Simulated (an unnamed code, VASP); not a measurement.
## Two plane-wave programs on Ni

INCAR

```
SYSTEM = Ni
PREC = Accurate ; ENCUT = 520
EDIFF = 1E-6 ; ISMEAR = -1
SIGMA = 0.05 ; LREAL = .False.
LASPH = .True. ; NELM = 150
ALGO = Normal ; ISIF = 2
LWAVE = .False. ; LCHARG = .False.
ISPIN = 2 ; MAGMOM = 0.2 0.2
LORBIT = 11 ; LMAXMIX = 4
NBANDS = 21 ; ISYM = 0
```

File KPOINTS:

```
regular mesh
0
Gamma
  7 14 14
  0 0 0
```

POSCAR

```
Ni
1.0
    0.0000000000      3.5270600000      3.5270600000
    1.7635300000      0.0000000000      1.7635300000
    1.7635300000      1.7635300000      0.0000000000
Ni
2
Direct
    0.0000000000      0.0000000000      0.0000000000
    0.5000000000      0.0000000000      0.0000000000
```

Input for the unnamed code:

```yaml
crystal:
  lattice:
    - [0.0, 3.52706, 3.52706]
    - [1.76353, 0.0, 1.76353]
    - [1.76353, 1.76353, 0.0]
  atoms:
    - { symbol: Ni, position: [0.0, 0.0, 0.0], spin: 0.2 }
    - { symbol: Ni, position: [0.5, 0.0, 0.0], spin: 0.2 }
  symmetry: { detect: false, time_reversal: true }
magnetization:
  spin_polarized: true
hamiltonian:
  xc: lda
  pseudopotentials: { kind: paw }
basis:
  ecutwfc: 420
kpoints:
  mp_grid: { grid: [7, 14, 14] }
scf:
  occupations: { method: fermi_dirac, width: 0.05 }
  lower_state_search: "off"
output:
  forces: true
  stress: true
```

Alike in both runs: task single point; functional LDA; k mesh 7 × 14 × 14; occupations fermi-dirac, width 0.05 eV; collinear spin.

```csv
,VASP,unnamed code
version,VASP 6.6.1,unnamed code
potentials or method,"VASP PAW LDA potentials, release 64 (Ni)","PAW, plane waves, scalar-relativistic"
plane-wave cutoff (eV),520,420
valence electrons in the cell,20,36
```

VASP gave:

```
pressure (GPa)                                                : -18.4
net moment per atom (μB)                                      : 0.55
size of the moment on the site where the two differ most (μB) : 0.56
```

Q: Which values does the unnamed code return?

A: Pressure (GPa): -18.5; net moment per atom (μB): 0.58; size of the moment on the site where the two differ most (μB): 0.61.

LDA's correlation is that of Perdew and Zunger in VASP and of Perdew and Wang (1992) in the unnamed code. Site moments also hang on the region over which each program counts them. VASP's potentials hold 20 valence electrons a cell and the unnamed code's 36, so a difference there can come from the potentials and not from the codes.
